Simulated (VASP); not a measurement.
Here is a VASP 6.6.1 calculation.

File INCAR:

```
PREC = Accurate
ENCUT = 520
EDIFF = 1E-6
ISMEAR = 0
SIGMA = 0.1
LREAL = F
LASPH = T
NELM = 100
ALGO = Normal
ISIF = 2
LWAVE = F
LCHARG = F
GGA = PS
NBANDS = 12
```

Contents of KPOINTS:

```
Automatic mesh
0
Gamma
  26 26 26
```

The input POSCAR:

```
Cr
1.0
    0.0000000000      1.7891333671      1.7891333671
    1.7891333671      0.0000000000      1.7891333671
    1.7891333671      1.7891333671      0.0000000000
Cr
1
Direct
    0.0000000000      0.0000000000      0.0000000000
```

Potentials or basis: VASP PAW PBE potentials, release 64 (Cr_pv).

Run with:

```console
$ cat potpaw_PBE.64/Cr_pv/POTCAR > POTCAR
$ mpirun -np 1 vasp_std > vasp.out
```

Question: Estimate the pressure.

Answer: -0.5 GPa.

Question: What does it give for the band gap on the k mesh?

Answer: Zero (band 6 reaches 13.30 eV, above the bottom of band 7 at 10.23 eV).

Caveat: the PAW data sets were made with another functional, which shifts forces and pressure a little; the run has no spin polarisation. Spin polarisation is off, so any magnetic state and its effect on volume and gap are missing.

The PBEsol single point behind this took 29 s of wall time on one MPI rank of Intel Xeon Platinum 8559C (Emerald Rapids). The host was shared with other jobs.
